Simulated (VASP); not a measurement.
# LiPr3N2 (Amm2) in VASP: single point with PBE

Aim: the single point of LiPr3N2 with PBE.

Program: VASP 6.6.1. These are calculated values, not measurements. Logs are shortened: lines on timing, memory, paths and dates and some standing lists are left out, and cuts for length are marked.

## 1. The cell of the first run

It takes space group Amm2 (No. 38, orthorhombic). The conventional cell has a = 3.619 Å, b = 8.794 Å, c = 7.783 Å, α = 90.00°, β = 90.00°, γ = 90.00°. Within 3.0 Å of Li (site symmetry mm2) lie 3 N at 2.19 to 2.26 Å and 1 Pr at 2.96 Å. Within 3.2 Å of Pr (site symmetry mm2) lie 3 N at 2.42 to 2.63 Å and 1 Li at 2.96 Å. Within 3.7 Å of Pr (site symmetry m) lie 3 N at 2.52 to 2.66 Å and 4 Li at 3.35 to 3.62 Å and 7 Pr at 3.45 to 3.63 Å. Within 2.9 Å of N (site symmetry mm2) lie 1 Li at 2.19 Å and 5 Pr at 2.52 to 2.63 Å. N (site symmetry mm2) has 2 Li at 2.26 Å and 4 Pr at 2.42 to 2.66 Å within 3.0 Å.

The cell was built from a structure type or drawn by symmetry, and may not be a known phase.

## 2. Single point, PBE

INCAR

```
SYSTEM = LiPr3N2
ALGO = Normal ; EDIFF = 1E-6
ENCUT = 750 ; GGA = PE
GGA_COMPAT = .False. ; ISIF = 2
ISMEAR = 0 ; LASPH = .True.
LCHARG = .True. ; LELF = .True.
LMAXMIX = 6 ; LREAL = .False.
LVHAR = .True. ; LWAVE = .False.
NBANDS = 32 ; NELM = 200
PREC = Accurate ; SIGMA = 0.1
```

KPOINTS

```
k-points
0
Gamma
  8 6 6
  0 0 0
```

POSCAR

```
LiPr3N2
1.0
    3.6191608368      0.0000000000      0.0000000000
    0.0000000000      4.3968321394      3.8913369729
    0.0000000000     -4.3968321394      3.8913369729
Li Pr N
1 3 2
Direct
    0.5000000000      0.2005243652      0.2005243652
    0.5000000000      0.8203788185      0.8203788185
    0.0000000000      0.6841297884      0.2856391987
    0.0000000000      0.2856391987      0.6841297884
    0.5000000000      0.4821496061      0.4821496061
    0.0000000000      0.0264465640      0.0264465640
```

Potentials or basis: VASP PAW PBE potentials, release 64 (Li_sv, Pr_3, N), 4f in core.

Launch:

```sh
$ cat potpaw_PBE.64/Li_sv/POTCAR potpaw_PBE.64/Pr_3/POTCAR potpaw_PBE.64/N/POTCAR > POTCAR
$ mpirun -np 1 vasp_std > vasp.out
```

OUTCAR:

```text
SYSTEM = LiPr3N2
   EDIFF = 1E-6
   ENCUT = 750
   GGA = PE
   ISIF = 2
   ISMEAR = 0
   LASPH = .True.
   LREAL = .False.
   NELM = 200
   PREC = Accurate

 ion  position               nearest neighbor table
   1  0.500  0.201  0.201-   2 2.96
   2  0.500  0.820  0.820-   6 2.42   6 2.42   5 2.63   1 2.96   4 3.45   3 3.45   4 3.45   3 3.45
                             4 3.63   3 3.63   3 3.63   4 3.63
   3  0.000  0.684  0.286-   5 2.52   5 2.52   6 2.66   2 3.45   2 3.45   4 3.50   2 3.63   2 3.63

   4  0.000  0.286  0.684-   5 2.52   5 2.52   6 2.66   2 3.45   2 3.45   3 3.50   2 3.63   2 3.63

   5  0.500  0.482  0.482-   3 2.52   4 2.52   3 2.52   4 2.52   2 2.63
   6  0.000  0.026  0.026-   2 2.42   2 2.42   4 2.66   3 2.66

  LATTYP: Found a base centered orthorhombic cell.
 ALAT       =     7.7826739458
 B/A-ratio  =     1.1299026967
 C/A-ratio  =     0.4650279405

  Lattice vectors:

 A1 = (   0.0000000000,   4.3968321394,   3.8913369729)
 A2 = (   0.0000000000,  -4.3968321394,   3.8913369729)
 A3 = (   3.6191608368,   0.0000000000,   0.0000000000)

Analysis of symmetry for initial positions (statically):
=====================================================================
 Subroutine PRICEL returns:
 Original cell was already a primitive cell.

 Routine SETGRP: Setting up the symmetry group for a
 base centered orthorhombic supercell.

 Subroutine GETGRP returns: Found  4 space group operations
 (whereof  4 operations were pure point group operations)
 out of a pool of  8 trial point group operations.

The static configuration has the point symmetry C_2v.

Analysis of symmetry for dynamics (positions and initial velocities):
=====================================================================
 Subroutine PRICEL returns:
 Original cell was already a primitive cell.

 Routine SETGRP: Setting up the symmetry group for a
 base centered orthorhombic supercell.

 Subroutine GETGRP returns: Found  4 space group operations
 (whereof  4 operations were pure point group operations)
 out of a pool of  8 trial point group operations.

The dynamic configuration has the point symmetry C_2v.

 Subroutine INISYM returns: Found  4 space group operations
 (whereof  4 operations are pure point group operations),
 and found     1 'primitive' translations

----------------------------------------------------------------------------------------

                                     Primitive cell
[... 101 lines left out ...]
   EDIFFG = 0.1E-04   stopping-criterion for IOM
   NSW    =      0    number of steps for IOM
   IBRION =     -1    ionic relax: 0-MD 1-quasi-New 2-CG
   NFREE  =      0    steps in history (QN), initial steepest desc. (CG)
   ISIF   =      2    stress and relaxation
   ISYM   =      2    0-nonsym 1-usesym 2-fastsym
   POTIM  = 0.5000    time-step for ionic-motion
   TEBEG  =    0.0;   TEEND  =   0.0 temperature during run
   PSTRESS=    0.0 pullay stress
   NELECT =      46.0000    total number of electrons
   NUPDOWN=      -1.0000    fix difference up-down
   EMIN   =  10.00;   EMAX   =-10.00  energy-range for DOS
   EFERMI =   0.00;   METHOD = LEGACY
   ISMEAR =     0;   SIGMA  =   0.10  broadening in eV -4-tet -1-fermi 0-gaus
   EFERMI_NEDOS =   21; number of points for ismear=-14 and -15
   IALGO  =     38    algorithm
   IMIX   =      4    mixing-type and parameters
     AMIX     =   0.40;   BMIX     =  1.00
     AMIX_MAG =   1.60;   BMIX_MAG =  1.00
  volume/ion in A,a.u.               =      20.64       139.29
  Fermi-wavevector in a.u.,A,eV,Ry     =   1.176798  2.223826 18.842075  1.384853
  Thomas-Fermi vector in A             =   2.313156
   LORBIT       =      0    0 simple, 1 ext, 2 COOP (PROOUT), +10 PAW based schemes
   GGA     = PE    functional components
   LHFCALC =     F    Hartree Fock is set to
   AEXX    =    0.0000 exact exchange contribution
   IVDW    =     0    specifies the selected vdW correction
   LEPSILON=     F    determine dielectric tensor
   LRPA    =     F    only Hartree local field effects (RPA)
 non-spin polarized calculation
 Gauss-broadening in eV      SIGMA  =   0.10
  energy-cutoff  :      750.00
  volume of cell :      123.84
 maximum number of plane-waves:      5830
   NGX = 17   NGY = 27   NGZ = 27

 number of electron      45.9999999 magnetization

 Free energy of the ion-electron system (eV)
  ---------------------------------------------------
  ext. energy  EPLUGINS =         0.00000000
  ---------------------------------------------------
  free energy    TOTEN  =       -36.86041795 eV

  energy without entropy =      -36.85660614  energy(sigma->0) =      -36.85851204

 E-fermi :   4.0588     XC(G=0):  -9.9845

 val. band max:        4.0454579610   @ k =   0.2500   0.0000   0.0000
 cond. band min:       4.1083068678   @ k =   0.1250   0.1667   0.1667
 fundamental gap:      0.0628489068
 Fermi energy:         4.0587847149

 k-point     1 :       0.0000    0.0000    0.0000
  band No.  band energies     occupation
      1     -41.5717      2.00000
      2     -32.2156      2.00000
      3     -32.1093      2.00000
      4     -31.7997      2.00000
      5     -15.1594      2.00000
      6     -14.7703      2.00000
[... 829 lines left out ...]
     31       8.4930      0.00000
     32       8.6154      0.00000

 [... further k-points ...]

------------------------ aborting loop because EDIFF is reached ----------------------------------------

  FORCE on cell =-STRESS in cart. coord.  units (eV):
  Direction    XX          YY          ZZ          XY          YZ          ZX
  --------------------------------------------------------------------------------------
  -------------------------------------------------------------------------------------
  Total       -0.0925826     -0.0769539     -0.0602620      0.0000000      0.0000000      0.0000000
  in kB       -1.1977417     -0.9955533     -0.7796099      0.0000000      0.0000000      0.0000000
  external PRESSURE =      -0.9909683 kB  Pullay stress =       0.0000000 kB

 VOLUME and BASIS-vectors are now :
 -----------------------------------------------------------------------------
  energy-cutoff  :      750.00
  volume of cell :      123.84
      direct lattice vectors                 reciprocal lattice vectors
     3.619160837  0.000000000  0.000000000     0.276307146  0.000000000  0.000000000
     0.000000000  4.396832139  3.891336973     0.000000000  0.113718237  0.128490543
     0.000000000 -4.396832139  3.891336973     0.000000000 -0.113718237  0.128490543

 POSITION                                       TOTAL-FORCE (eV/Angst)
 -----------------------------------------------------------------------------------
      1.80958      0.00000      1.56062         0.000000      0.000000     -0.008421
      1.80958      0.00000      6.38474         0.000000      0.000000      0.023505
      0.00000      1.75210      3.77370         0.000000      0.009748     -0.004980
      0.00000     -1.75210      3.77370         0.000000     -0.009748     -0.004980
      1.80958      0.00000      3.75241         0.000000      0.000000      0.015974
      0.00000      0.00000      0.20582         0.000000      0.000000     -0.021098
 -----------------------------------------------------------------------------------
    total drift:                                0.000000      0.000000      0.000327

  FREE ENERGIE OF THE ION-ELECTRON SYSTEM (eV)
  ---------------------------------------------------
  free  energy   TOTEN  =       -36.8604179477 eV

  energy  without entropy=      -36.8566061355  energy(sigma->0) =      -36.85851204
```

It took 4.1 min on 1 thread of Intel Xeon 6975P-C (Granite Rapids), shared host; peak memory 0.55 GiB.

What came out:

```yaml
Free_energy: -36.8604 eV
Pressure: -0.1 GPa
Largest_force: 0.024 eV/Å
Band_gap_on_the_k_mesh: zero (bands 23 and 24 overlap by 0.08 eV)
```

Forces in eV/Å, atoms in the order of the input:
```
Li   0.000  0.000 -0.008
Pr   0.000  0.000  0.024
Pr   0.000  0.010 -0.005
Pr   0.000 -0.010 -0.005
N    0.000  0.000  0.016
N    0.000  0.000 -0.021
```

Levels at points of the mesh, in eV from the Fermi level:
```
           k point  band 20  band 21  band 22  band 23  band 24  band 25  band 26  band 27
(0.00, 0.00, 0.00)    -2.48    -2.37    -1.91    -0.30     1.01     1.46     1.90     1.95
(0.50, 0.00, 0.00)    -2.28    -2.26    -1.19    -0.40     0.21     0.72     1.08     1.44
(0.00, 0.50, 0.00)    -2.73    -2.11    -1.05    -0.10     0.10     1.16     1.82     2.07
(0.50, 0.50, 0.00)    -2.01    -1.57    -0.81    -0.56     0.24     0.54     1.06     1.79
(0.00, 0.50, 0.50)    -2.58    -2.22    -1.05    -0.24     0.24     1.30     1.51     2.18
(0.50, 0.50, 0.50)    -2.70    -1.83    -0.64    -0.32     0.56     0.93     1.41     1.46
```

Caveat: spin-orbit coupling is left out, which moves the levels of the heavy elements; the 4f electrons are frozen in the core, so they carry no moment and show no levels; the run has no spin polarisation. With open d or f shells a metallic result of PBE can be an artefact of self-interaction; +U or a hybrid may open a gap.
